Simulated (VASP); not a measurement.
Write the native input for VASP 6.6.1 that does the following.

```
Task                   : single point
Functional             : PBE
Potentials or basis    : VASP PAW PBE potentials, release 64 (Ag)
Cutoff                 : 520 eV
k mesh                 : 4 × 4 × 1
Occupations            : gaussian, width 0.1 eV
Spin                   : no spin polarisation
Dipole correction      : yes
Further INCAR settings : ALGO = Normal; EDIFF = 1e-07; NBANDS = 18
```

The structure of Ag lies in POSCAR:

```
Ag
1.0
    4.4464103000      0.0000000000      0.0000000000
    0.0000000000      4.4582601400      0.0000000000
    0.0000000000      0.0000000000     14.0000000000
Ag
2
Direct
    0.2500000000      0.7673727500      0.5000000000
    0.7500000000      0.2326272500      0.5000000000
```

The cell was generated, and may not be a known phase.

These files were run (other wordings do the same):

INCAR

```
SYSTEM = Ag
PREC = Accurate ; ENCUT = 520
EDIFF = 1E-7 ; ISMEAR = 0
SIGMA = 0.1 ; LREAL = .FALSE.
LASPH = .TRUE. ; NELM = 80
ALGO = Normal ; ISIF = 2
LWAVE = .FALSE. ; LCHARG = .FALSE.
LDIPOL = .TRUE. ; IDIPOL = 3
DIPOL = 0.5 0.5 0.500 ; GGA = PE
NBANDS = 18
```

KPOINTS

```
regular mesh
0
G
  4 4 1
  0 0 0
```

Potentials or basis: VASP PAW PBE potentials, release 64 (Ag).

Run with:

```bash
$ cat potpaw_PBE.64/Ag/POTCAR > POTCAR
$ mpirun -np 1 vasp_std > vasp.out
```

Results of the run:

- Largest force: 0.170 eV/Å
- Band gap on the k mesh: zero (bands 11 and 12 overlap by 2.21 eV)

Run time: 47 s on 1 thread of Intel(R) Xeon(R) Platinum 8488C (Sapphire Rapids) (shared host), peak memory 0.36 GiB.
